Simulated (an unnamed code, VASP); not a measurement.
# Te: VASP beside the unnamed code

INCAR

```
SYSTEM = Te
PREC = Accurate
ENCUT = 520
EDIFF = 1E-7
ISMEAR = -1
SIGMA = 0.05
LREAL = .FALSE.
LASPH = .TRUE.
NELM = 100
ALGO = Normal
ISIF = 2
LWAVE = .FALSE.
LCHARG = .FALSE.
GGA = PE
NBANDS = 20
```

The input KPOINTS:

```
Automatic mesh
0
G
  9 6 3
  0 0 0
```

The input POSCAR:

```
Te
1.0
    3.1307690000      0.0000000000      0.0000000000
    0.0000000000      4.7429080000      0.0000000000
    0.0000000000      0.0000000000      8.9856130000
Te
4
Direct
    0.5000000000      0.0125320000      0.5091860000
    0.5000000000      0.9874680000      0.0091860000
    0.5000000000      0.4547290000      0.2608140000
    0.5000000000      0.5452710000      0.7608140000
```

input.yaml

```yaml
crystal:
  lattice:
    - [3.130769, 0.0, 0.0]
    - [0.0, 4.742908, 0.0]
    - [0.0, 0.0, 8.985613]
  atoms:
    - { symbol: Te, position: [0.5, 0.012532, 0.509186] }
    - { symbol: Te, position: [0.5, 0.987468, 0.009186] }
    - { symbol: Te, position: [0.5, 0.454729, 0.260814] }
    - { symbol: Te, position: [0.5, 0.545271, 0.760814] }
hamiltonian:
  xc: pbe
  pseudopotentials: { kind: paw }
kpoints:
  mp_grid: { grid: [9, 6, 3] }
scf:
  occupations: { method: fermi_dirac, width: 0.05 }
output:
  forces: true
  stress: true
  eigenvalues: true
```

Alike in both runs: task single point; functional PBE; k mesh 9 × 6 × 3; occupations fermi-dirac, width 0.05 eV; no spin polarisation.

|  | VASP | unnamed code |
| --- | --- | --- |
| version | VASP 6.6.1 | unnamed code |
| potentials or method | VASP PAW PBE potentials, release 64 (Te) | unnamed-code PAW |
| plane-wave cutoff (eV) | 520 | 420 |
| valence electrons in the cell | 24 | 64 |

The unnamed code gave:

| Property | Result |
| --- | --- |
| gap on the k mesh at the Fermi level (eV) | none |
| pressure (GPa) | 0.1 |
| traceless stress, the component that is largest in VASP (GPa) | -0.50 |
| rms of the force components (eV/Å) | 0.024 |

Question: Which values does VASP return?

Answer: gap on the k mesh at the Fermi level (eV): none; pressure (GPa): 0.0; traceless stress, the component that is largest in VASP (GPa): -0.49; rms of the force components (eV/Å): 0.024.

Atom by atom the forces differ by 0.001 eV/Å (rms over components). A gap of «none» marks a metal or a gap that the smearing closes. VASP's potentials hold 24 valence electrons a cell and the unnamed code's 64, so a difference there can come from the potentials and not from the codes.

Neither program's run includes spin-orbit coupling.

How long it took:

|  | VASP | unnamed code |
| --- | --- | --- |
| wall time | not given | 8 s |
| run on | 1 core | 2 threads |
| processor | Intel Xeon 8259CL | Arm Neoverse V1 |
| launch command | `mpirun -np 1 vasp_std > vasp.out` | `dft run input.yaml --threads 2 --pin off --max-ram 5120MiB --backend cpu --events-out ev --progress --plain --runs-dir out` |

Each run was timed once on a shared host, so it is rough. A time includes anything else that the run computed. The unnamed code was a development build. These times show the scale of the cost.
